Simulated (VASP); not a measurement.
# Si18N23 (a cell with a defect) in VASP: a series of runs

Aim: see how the results for Si18N23 (a cell with a defect) move with the level of theory and the settings. Levels: LDA, PBE, r2SCAN. Tasks: single point.

All numbers are computed with VASP 6.6.1; they aren't measurements. Logs are shortened: lines on timing, memory, paths and dates and some standing lists are left out, and cuts for length are marked.

**1. The cell of the first run**

The cell holds a defect, 41 atoms: a = 7.625 Å, b = 7.625 Å, c = 8.731 Å, α = 90.00°, β = 90.00°, γ = 120.00°.

**2. Single point, LDA**

INCAR

```
PREC = Accurate
ENCUT = 520
EDIFF = 1E-6
ISMEAR = -1
SIGMA = 0.05
LREAL = Auto
LASPH = True
NELM = 120
ALGO = Normal
ISIF = 2
LWAVE = False
LCHARG = True
GGA = CA
LELF = True
LVHAR = True
NBANDS = 120
NELECT = 184.0
ISYM = 0
GGA_COMPAT = False
```

KPOINTS

```
Automatic mesh
0
Gamma
  1 1 1
  0.25 0.25 0.25
```

POSCAR

```
Si18N23
1.0
    7.6247150000      0.0000000000      0.0000000000
   -3.8123570000      6.6031970000      0.0000000000
    0.0000000000      0.0000000000      8.7312990000
Si N
18 23
Direct
    0.1694600000      0.7647100000      0.0833400000
    0.2033400000      0.7742700000      0.3806800000
    0.2031500000      0.7741300000      0.7860000000
    0.2330300000      0.4098200000      0.0833900000
    0.2354500000      0.4058800000      0.4136500000
    0.2354900000      0.4059500000      0.7531000000
    0.5976100000      0.8292500000      0.0833200000
    0.6073600000      0.8379100000      0.4165100000
    0.6071800000      0.8379100000      0.7501900000
    0.8301500000      0.2365900000      0.2495200000
    0.8329500000      0.2378000000      0.5833200000
    0.8301200000      0.2365900000      0.9171100000
    0.7602800000      0.5892300000      0.2506700000
    0.6372300000      0.5310000000      0.5832900000
    0.7601400000      0.5892300000      0.9159100000
    0.4060200000      0.1771800000      0.2460300000
    0.4066800000      0.1524200000      0.5833400000
    0.4058500000      0.1770900000      0.9206200000
    0.3342000000      0.6716100000      0.0833700000
    0.3406300000      0.6680000000      0.4225300000
    0.3405500000      0.6680000000      0.7441200000
    0.6647000000      0.3309500000      0.2529400000
    0.6622300000      0.3236500000      0.5833700000
    0.6645800000      0.3308900000      0.9136700000
    0.3238100000      0.0274600000      0.0833200000
    0.3176600000      0.0238900000      0.4143600000
    0.3173100000      0.0237000000      0.7522700000
    0.9730700000      0.3048900000      0.0833600000
    0.9776400000      0.3069100000      0.4186600000
    0.9777000000      0.3070600000      0.7480800000
    0.6995300000      0.6700700000      0.0833300000
    0.6981200000      0.6699800000      0.7479700000
    0.6721300000      0.9737800000      0.2501700000
    0.6709100000      0.9769000000      0.5833400000
    0.6718700000      0.9738100000      0.9164500000
    0.0223100000      0.6895900000      0.2482000000
    0.6984400000      0.6700900000      0.4187200000
    0.0221500000      0.6897700000      0.9184800000
    0.3052700000      0.3355600000      0.2490900000
    0.3433400000      0.3560600000      0.5833000000
    0.3052600000      0.3356100000      0.9176400000
```

Potentials or basis: VASP PAW LDA potentials, release 64 (Si, N).

Run with:

```bash
$ cat potpaw_LDA.64/Si/POTCAR potpaw_LDA.64/N/POTCAR > POTCAR
$ mpirun -np 1 vasp_std > vasp.out
```

OUTCAR:

```text
PREC = Accurate
   ENCUT = 520
   EDIFF = 1E-6
   ISMEAR = -1
   LREAL = Auto
   LASPH = True
   NELM = 120
   ISIF = 2
   GGA = CA
   NELECT = 184.0
   ISYM = 0

 ion  position               nearest neighbor table
   1  0.169  0.765  0.083-  19 1.72  36 1.74  38 1.74  25 1.74   3 2.61   2 2.61   4 2.98   7 3.05
                            13 3.08  18 3.08  16 3.08  15 3.08
   2  0.203  0.774  0.381-  20 1.65  36 1.66  26 1.68   1 2.61   8 2.89  16 2.91   5 2.95  17 3.06

   3  0.203  0.774  0.786-  21 1.65  38 1.66  27 1.68   1 2.61   9 2.89  18 2.91   6 2.95  17 3.06

   4  0.233  0.410  0.083-  28 1.73  39 1.74  41 1.74  19 1.74   5 2.88   6 2.88   1 2.98   7 3.01
                            10 3.04  12 3.04  16 3.04  18 3.04
   5  0.235  0.406  0.414-  39 1.71  29 1.72  20 1.74  40 1.82   4 2.88   2 2.95   6 2.96  16 3.02
                            10 3.05  11 3.05   8 3.09  14 3.09
   6  0.235  0.406  0.753-  41 1.71  30 1.72  21 1.74  40 1.83   4 2.88   3 2.95   5 2.96  18 3.02
                            12 3.05  11 3.05   9 3.09  14 3.09
   7  0.598  0.829  0.083-  31 1.74  33 1.74  35 1.74  19 1.75   9 2.91   8 2.91   4 3.01  15 3.05
                            13 3.05   1 3.05  10 3.06  12 3.06
   8  0.607  0.838  0.417-  33 1.71  34 1.72  37 1.73  20 1.78  14 2.86   2 2.89   7 2.91   9 2.91
                            10 3.01  11 3.02  13 3.04   5 3.09
   9  0.607  0.838  0.750-  35 1.71  34 1.72  32 1.73  21 1.78  14 2.86   3 2.89   7 2.91   8 2.91
                            12 3.01  11 3.02  15 3.04   6 3.09
  10  0.830  0.237  0.250-  28 1.73  22 1.74  33 1.75  29 1.77  12 2.90  11 2.91  13 2.99   8 3.01
                            16 3.03   4 3.04   5 3.05   7 3.06
  11  0.833  0.238  0.583-  23 1.72  29 1.73  30 1.73  34 1.74  12 2.91  10 2.91  17 2.98   8 3.02
                             9 3.02   5 3.05   6 3.05
  12  0.830  0.237  0.917-  28 1.73  24 1.74  35 1.75  30 1.77  10 2.90  11 2.91  15 2.99   9 3.01
                            18 3.03   4 3.04   6 3.05   7 3.06
  13  0.760  0.589  0.251-  22 1.72  31 1.74  37 1.75  36 1.75  15 2.92  16 2.95  10 2.99  14 3.02
                             8 3.04   7 3.05   1 3.08
  14  0.637  0.531  0.583-  23 1.68  37 1.71  32 1.71  40 1.95  17 2.52   8 2.86   9 2.86  15 3.02
                            13 3.02   5 3.09   6 3.09
  15  0.760  0.589  0.916-  24 1.73  31 1.74  32 1.74  38 1.75  13 2.92  18 2.95  12 2.99  14 3.02
                             9 3.04   7 3.05   1 3.08
  16  0.406  0.177  0.246-  22 1.72  39 1.73  25 1.73  26 1.79  18 2.84   2 2.91  13 2.95  17 2.95
                             5 3.02  10 3.03   4 3.04   1 3.08
  17  0.407  0.152  0.583-  26 1.71  27 1.71  23 1.72  40 1.84  14 2.52  18 2.95  16 2.95  11 2.98
                             2 3.06   3 3.06
  18  0.406  0.177  0.921-  24 1.72  41 1.73  25 1.73  27 1.79  16 2.84   3 2.91  15 2.95  17 2.95
                             6 3.02  12 3.03   4 3.04   1 3.08
  19  0.334  0.672  0.083-   1 1.72   4 1.74   7 1.75
  20  0.341  0.668  0.423-   2 1.65   5 1.74   8 1.78
  21  0.341  0.668  0.744-   3 1.65   6 1.74   9 1.78
  22  0.665  0.331  0.253-  16 1.72  13 1.72  10 1.74
  23  0.662  0.324  0.583-  14 1.68  17 1.72  11 1.72
  24  0.665  0.331  0.914-  18 1.72  15 1.73  12 1.74
[... 13 lines left out ...]
  38  0.022  0.690  0.918-   3 1.66   1 1.74  15 1.75
  39  0.305  0.336  0.249-   5 1.71  16 1.73   4 1.74
  40  0.343  0.356  0.583-   5 1.82   6 1.83  17 1.84  14 1.95
  41  0.305  0.336  0.918-   6 1.71  18 1.73   4 1.74

IMPORTANT INFORMATION: All symmetrisations will be switched off!
NOSYMM: (Re-)initialisation of all symmetry stuff for point group C_1.

----------------------------------------------------------------------------------------

                                     Primitive cell

  volume of cell :     439.5990

  direct lattice vectors                    reciprocal lattice vectors
     7.624715000  0.000000000  0.000000000     0.131152443  0.075720887  0.000000000
    -3.812357000  6.603197000  0.000000000     0.000000000  0.151441794  0.000000000
     0.000000000  0.000000000  8.731299000     0.000000000  0.000000000  0.114530495

  length of vectors
     7.624715000  7.624714848  8.731299000     0.151441791  0.151441794  0.114530495

  position of ions in fractional coordinates (direct lattice)
     0.169460000  0.764710000  0.083340000
     0.203340000  0.774270000  0.380680000
     0.203150000  0.774130000  0.786000000
     0.233030000  0.409820000  0.083390000
     0.235450000  0.405880000  0.413650000
     0.235490000  0.405950000  0.753100000
[... 33 lines left out ...]
     0.343340000  0.356060000  0.583300000
     0.305260000  0.335610000  0.917640000

  ion indices of the primitive-cell ions
   primitive index   ion index
                 1           1
                 2           2
                 3           3
                 4           4
                 5           5
[... 59 lines left out ...]
   EDIFFG = 0.1E-04   stopping-criterion for IOM
   NSW    =      0    number of steps for IOM
   IBRION =     -1    ionic relax: 0-MD 1-quasi-New 2-CG
   NFREE  =      0    steps in history (QN), initial steepest desc. (CG)
   ISIF   =      2    stress and relaxation
   ISYM   =      0    0-nonsym 1-usesym 2-fastsym
   POTIM  = 0.5000    time-step for ionic-motion
   TEBEG  =    0.0;   TEEND  =   0.0 temperature during run
   PSTRESS=    0.0 pullay stress
   NELECT =     184.0000    total number of electrons
   NUPDOWN=      -1.0000    fix difference up-down
   EMIN   =  10.00;   EMAX   =-10.00  energy-range for DOS
   EFERMI =   0.00;   METHOD = LEGACY
   ISMEAR =    -1;   SIGMA  =   0.05  broadening in eV -4-tet -1-fermi 0-gaus
   EFERMI_NEDOS =   21; number of points for ismear=-14 and -15
   IALGO  =     38    algorithm
   IMIX   =      4    mixing-type and parameters
     AMIX     =   0.40;   BMIX     =  1.00
     AMIX_MAG =   1.60;   BMIX_MAG =  1.00
  volume/ion in A,a.u.               =      10.72        72.36
  Fermi-wavevector in a.u.,A,eV,Ry     =   1.224603  2.314163 20.403999  1.499652
  Thomas-Fermi vector in A             =   2.359671
   LORBIT       =      0    0 simple, 1 ext, 2 COOP (PROOUT), +10 PAW based schemes
   GGA     = CA    functional components
   LHFCALC =     F    Hartree Fock is set to
   AEXX    =    0.0000 exact exchange contribution
   IVDW    =     0    specifies the selected vdW correction
   LEPSILON=     F    determine dielectric tensor
   LRPA    =     F    only Hartree local field effects (RPA)
 non-spin polarized calculation
  energy-cutoff  :      520.00
  volume of cell :      439.60
 maximum number of plane-waves:     11845
 NGX is ok and might be reduce to    60
   NGX = 29   NGY = 29   NGZ = 33

 number of electron     184.0000002 magnetization

 Free energy of the ion-electron system (eV)
  ---------------------------------------------------
  ext. energy  EPLUGINS =         0.00000000
  ---------------------------------------------------
  free energy    TOTEN  =      -386.47057481 eV

  energy without entropy =     -386.47057432  energy(sigma->0) =     -386.47057456

 E-fermi :   6.7429     XC(G=0): -10.9112

 val. band max:        5.9603153433   @ k =   0.5000  -0.2500   0.2500
 cond. band min:       7.5040654390   @ k =  -0.2500  -0.2500   0.2500
 fundamental gap:      1.5437500957
 Fermi energy:         6.7429499754

 k-point     1 :       0.2500    0.2500    0.2500
  band No.  band energies     occupation
      1     -11.5197      2.00000
      2     -10.9458      2.00000
      3     -10.6784      2.00000
      4     -10.5228      2.00000
      5     -10.2673      2.00000
      6      -9.9287      2.00000
[... 96 lines left out ...]
    103      11.8194      0.00000
    104      11.9709      0.00000

 k-point     2 :      -0.2500    0.5000    0.2500
  band No.  band energies     occupation
      1     -11.4207      2.00000
      2     -11.1139      2.00000
      3     -10.7169      2.00000
      4     -10.4345      2.00000
      5     -10.3159      2.00000
      6      -9.8776      2.00000
[... 420 lines left out ...]
 k-point     6 :       0.5000   -0.2500    0.2500
  band No.  band energies     occupation
      1     -11.5069      2.00000
      2     -10.9651      2.00000
      3     -10.7008      2.00000
      4     -10.5113      2.00000
      5     -10.2328      2.00000
      6      -9.9552      2.00000
[... 96 lines left out ...]
    103      11.8918      0.00000
    104      11.9214      0.00000
 [bands above 104 left out]

------------------------ aborting loop because EDIFF is reached ----------------------------------------

  FORCE on cell =-STRESS in cart. coord.  units (eV):
  Direction    XX          YY          ZZ          XY          YZ          ZX
  --------------------------------------------------------------------------------------
  -------------------------------------------------------------------------------------
  Total      -43.8675711    -33.1291645    -34.5771364     -2.5760033     -0.0366763     -0.0373163
  in kB     -159.8812152   -120.7436600   -126.0209866     -9.3885876     -0.1336716     -0.1360043
  external PRESSURE =    -135.5486206 kB  Pullay stress =       0.0000000 kB

 VOLUME and BASIS-vectors are now :
 -----------------------------------------------------------------------------
  energy-cutoff  :      520.00
  volume of cell :      439.60
      direct lattice vectors                 reciprocal lattice vectors
     7.624715000  0.000000000  0.000000000     0.131152443  0.075720887  0.000000000
    -3.812357000  6.603197000  0.000000000     0.000000000  0.151441794  0.000000000
     0.000000000  0.000000000  8.731299000     0.000000000  0.000000000  0.114530495

 POSITION                                       TOTAL-FORCE (eV/Angst)
 -----------------------------------------------------------------------------------
     -1.62326      5.04953      0.72767         0.005517      0.111411     -0.006004
     -1.40138      5.11266      3.32383        -0.030192      0.122966     -0.050082
     -1.40230      5.11173      6.86280        -0.036870      0.124622      0.047425
      0.21441      2.70612      0.72810         0.091358      0.008241     -0.003373
      0.24788      2.68011      3.61170         0.060975      0.022661     -0.039499
      0.24792      2.68057      6.57554         0.065931      0.018522      0.025753
[... 33 lines left out ...]
      1.26044      2.35113      5.09297        -0.039342      0.061326      0.010624
      1.04806      2.21610      8.01219        -0.042666      0.027212     -0.013924
 -----------------------------------------------------------------------------------
    total drift:                               -0.000659     -0.004502      0.002215

  FREE ENERGIE OF THE ION-ELECTRON SYSTEM (eV)
  ---------------------------------------------------
  free  energy   TOTEN  =      -386.4705748060 eV

  energy  without entropy=     -386.4705743154  energy(sigma->0) =     -386.47057456
```

It took 29 min on 1 thread of Intel Xeon 8259CL, shared host; peak memory 0.52 GiB.

What came out:

| Quantity | Value |
| --- | --- |
| Free energy | -386.4706 eV |
| Largest force | 0.253 eV/Å |

Forces on the atoms (eV/Å):
```
Si   0.006  0.111 -0.006
Si  -0.030  0.123 -0.050
Si  -0.037  0.125  0.047
Si   0.091  0.008 -0.003
Si   0.061  0.023 -0.039
Si   0.066  0.019  0.026
Si  -0.026  0.016  0.001
Si  -0.034  0.059 -0.002
Si  -0.026  0.056 -0.014
Si  -0.053 -0.168  0.012
Si  -0.043 -0.138  0.014
Si  -0.058 -0.160  0.006
Si  -0.019  0.015  0.005
Si   0.113 -0.029  0.011
Si  -0.016 -0.001  0.008
Si  -0.032  0.003 -0.029
Si   0.034 -0.041  0.007
Si  -0.020  0.008  0.021
N    0.007  0.018 -0.004
N    0.011  0.034 -0.077
N    0.006  0.034  0.079
N    0.028 -0.009  0.023
N   -0.152 -0.033 -0.002
N    0.029 -0.003 -0.022
N   -0.029 -0.088  0.007
N    0.073 -0.080  0.076
N    0.080 -0.056 -0.083
N   -0.109 -0.023 -0.012
N   -0.097 -0.037  0.011
N   -0.105 -0.047 -0.030
N    0.028 -0.052 -0.002
N   -0.061 -0.127 -0.027
N    0.021  0.093  0.006
N    0.060  0.088  0.002
N    0.032  0.092  0.007
N    0.189  0.090 -0.108
N   -0.066 -0.127  0.014
N    0.209  0.085  0.116
N   -0.045  0.031  0.015
N   -0.039  0.061  0.011
N   -0.043  0.027 -0.014
```

Caveat: the cell carries a net charge on a neutralising background, which shifts energy and pressure; the cell is charged against a uniform background, so pressure and absolute levels hang on convention.

**3. Single point, PBE**

INCAR

```
SYSTEM = Si18N23
PREC = Accurate
ENCUT = 520
EDIFF = 1E-6
ISMEAR = -1
SIGMA = 0.05
LREAL = Auto
LASPH = .TRUE.
NELM = 120
ALGO = Normal
ISIF = 2
LWAVE = .FALSE.
LCHARG = .FALSE.
GGA = PE
NELECT = 184.0
ISYM = 0
NBANDS = 120
GGA_COMPAT = .FALSE.
```

KPOINTS is that of step 2.

POSCAR is that of step 2.

Potentials or basis: VASP PAW PBE potentials, release 64 (Si, N).

Run with:

```bash
$ cat potpaw_PBE.64/Si/POTCAR potpaw_PBE.64/N/POTCAR > POTCAR
$ mpirun -np 1 vasp_std > vasp.out
```

Wall time 30 min (1 thread of Intel Xeon 8259CL, shared host); peak memory 0.63 GiB.

Results (log left out):

```
Free energy   : -351.8512 eV
Largest force : 0.175 eV/Å
```

Forces on the atoms (eV/Å):
```
Si  -0.008  0.138 -0.006
Si  -0.088  0.102  0.030
Si  -0.094  0.103 -0.032
Si   0.102 -0.021 -0.003
Si   0.072 -0.021 -0.020
Si   0.077 -0.025  0.006
Si  -0.010  0.044  0.001
Si  -0.017  0.084 -0.002
Si  -0.008  0.082 -0.014
Si  -0.019 -0.173  0.020
Si   0.007 -0.130  0.015
Si  -0.024 -0.166 -0.002
Si  -0.059  0.029  0.015
Si   0.105 -0.001  0.012
Si  -0.056  0.012 -0.002
Si  -0.037 -0.030 -0.026
Si   0.005 -0.092  0.008
Si  -0.026 -0.025  0.017
N    0.032  0.021 -0.004
N    0.004  0.010  0.004
N   -0.002  0.009 -0.002
N    0.044 -0.018  0.033
N   -0.004  0.036 -0.002
N    0.045 -0.012 -0.032
N   -0.075 -0.111  0.008
N   -0.062 -0.089  0.128
N   -0.055 -0.065 -0.135
N   -0.084 -0.045 -0.012
N   -0.084 -0.034  0.022
N   -0.093 -0.044 -0.042
N    0.037 -0.007 -0.002
N    0.104 -0.007 -0.033
N    0.046  0.121 -0.014
N    0.077  0.109  0.002
N    0.057  0.120  0.027
N    0.086  0.064 -0.053
N    0.100 -0.007  0.019
N    0.105  0.060  0.061
N   -0.042  0.000  0.006
N   -0.119 -0.015  0.011
N   -0.039 -0.004 -0.004
```

Levels at points of the mesh, in eV from the Fermi level:
```tsv
k point	band 89	band 90	band 91	band 92	band 93	band 94	band 95	band 96
(0.25, 0.25, 0.25)	-1.36	-1.19	-1.02	-0.83	0.80	2.70	3.60	4.10
```

Caveat: the cell carries a net charge on a neutralising background, which shifts energy and pressure; the cell is charged against a uniform background, so pressure and absolute levels hang on convention.

**4. Single point, r2SCAN**

POSCAR is that of step 3.

INCAR.step1

```
SYSTEM = Si18N23
ALGO = Normal
EDIFF = 1E-5
ENCUT = 580
GGA = PE
GGA_COMPAT = .False.
ISMEAR = -1
ISYM = 0
LASPH = .True.
LCHARG = .False.
LREAL = Auto
LWAVE = .True.
NBANDS = 120
NELECT = 184.0
NELM = 120
PREC = Accurate
SIGMA = 0.05
```

INCAR.step2

```
SYSTEM = Si18N23
ALGO = Normal
EDIFF = 1E-6
ENCUT = 580
GGA_COMPAT = .False.
ISIF = 2
ISMEAR = -1
ISTART = 1
ISYM = 0
LASPH = .True.
LCHARG = .True.
LELF = .True.
LMIXTAU = .True.
LREAL = Auto
LVHAR = .True.
LWAVE = .False.
METAGGA = R2SCAN
NBANDS = 120
NELECT = 184.0
NELM = 120
PREC = Accurate
SIGMA = 0.05
```

KPOINTS is that of step 3.

Run with:

```bash
$ cat potpaw_PBE.64/Si/POTCAR potpaw_PBE.64/N/POTCAR > POTCAR
$ cp INCAR.step1 INCAR
$ mpirun -np 1 vasp_std > vasp.out
$ cp INCAR.step2 INCAR
$ mpirun -np 1 vasp_std > vasp.out
```

Wall time 72 min (1 thread of Intel Xeon 8259CL, shared host); peak memory 0.74 GiB.

Results (log left out):

| Property | Result |
| --- | --- |
| Free energy | -439.2252 eV |
| Largest force | 0.368 eV/Å |

Forces in eV/Å, atoms in the order of the input:
```
Si  -0.023  0.155 -0.007
Si  -0.008  0.172 -0.094
Si  -0.011  0.175  0.091
Si   0.060 -0.036 -0.005
Si   0.025  0.000 -0.084
Si   0.028 -0.008  0.071
Si   0.027  0.011 -0.001
Si   0.030  0.071 -0.010
Si   0.035  0.070 -0.005
Si  -0.052 -0.237 -0.010
Si  -0.029 -0.183  0.013
Si  -0.065 -0.228  0.029
Si   0.010  0.023  0.006
Si   0.190 -0.050  0.010
Si   0.017  0.004  0.005
Si  -0.073  0.049 -0.063
Si  -0.025  0.000  0.007
Si  -0.061  0.056  0.052
N    0.003  0.012 -0.003
N   -0.167  0.063 -0.115
N   -0.173  0.062  0.121
N    0.009 -0.006  0.019
N   -0.149  0.015 -0.002
N    0.010  0.000 -0.019
N   -0.054 -0.060  0.008
N    0.030 -0.161  0.151
N    0.038 -0.136 -0.157
N   -0.115 -0.051 -0.012
N   -0.078 -0.054  0.044
N   -0.086 -0.065 -0.064
N    0.056 -0.039 -0.001
N    0.004 -0.114 -0.071
N    0.055  0.070  0.026
N    0.117  0.052  0.002
N    0.068  0.068 -0.012
N    0.302  0.183 -0.013
N   -0.002 -0.115  0.060
N    0.323  0.177  0.021
N   -0.082  0.008  0.042
N   -0.104  0.040  0.011
N   -0.080  0.005 -0.040
```

Levels at points of the mesh, in eV from the Fermi level:
| k point | band 90 | band 91 | band 92 | band 93 | band 94 | band 95 |
| --- | --- | --- | --- | --- | --- | --- |
| (0.25, 0.25, 0.25) | -1.35 | -1.18 | -0.97 | 0.95 | 3.02 | 4.04 |

Caveat: the cell carries a net charge on a neutralising background, which shifts energy and pressure; the cell is charged against a uniform background, so pressure and absolute levels hang on convention; the PAW data sets were made with another functional, which shifts forces and pressure a little.
